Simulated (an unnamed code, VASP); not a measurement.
**One calculation of Al3Cu, two programs**

```
Cu Al
1.0
     3.95014    0.00000    0.00000
     0.00000    3.95014    0.00000
     0.00000    0.00000    3.95014
Cu Al
1 3
Cartesian
  0.0000 0.0000 0.0000
  1.9751 1.9751 0.0000
  1.9751 0.0000 1.9751
  0.0000 1.9751 1.9751
```

Change from the starting cell: volume scaled by 1.02.

Alike in both runs: task single point; functional PBEsol; k mesh 7 × 7 × 7; occupations fermi-dirac, width 0.05 eV; no spin polarisation.

|  | VASP | unnamed code |
| --- | --- | --- |
| version | VASP 6.6.1 | unnamed code |
| potentials or method | VASP PAW PBE potentials, release 64 (Cu, Al), cutoff 600 eV | all-electron LAPW, scalar-relativistic |

|  | VASP | unnamed code | unnamed code less VASP |
| --- | --- | --- | --- |
| gap on the k mesh at the Fermi level (eV) | none | none | - |
| pressure (GPa) | -4.2 | -4.2 | -0.06 |

VASP's potentials were made for PBE, not for PBEsol. A gap of «none» marks a metal or a gap that the smearing closes. The unnamed code ran all-electron here, and VASP with PAW potentials.

Run times:

- unnamed code: 5.2 s of wall time on 2 threads of an Arm Neoverse V2, started by `dft run input.yaml --threads 2 --pin off --max-ram 8192MiB --backend cpu --events-out ev --progress --plain --runs-dir out`.

Each run was timed once on a shared host, so it is rough. A run may also have computed things that aren't shown. The unnamed code was a development build. These times show the scale of the cost.
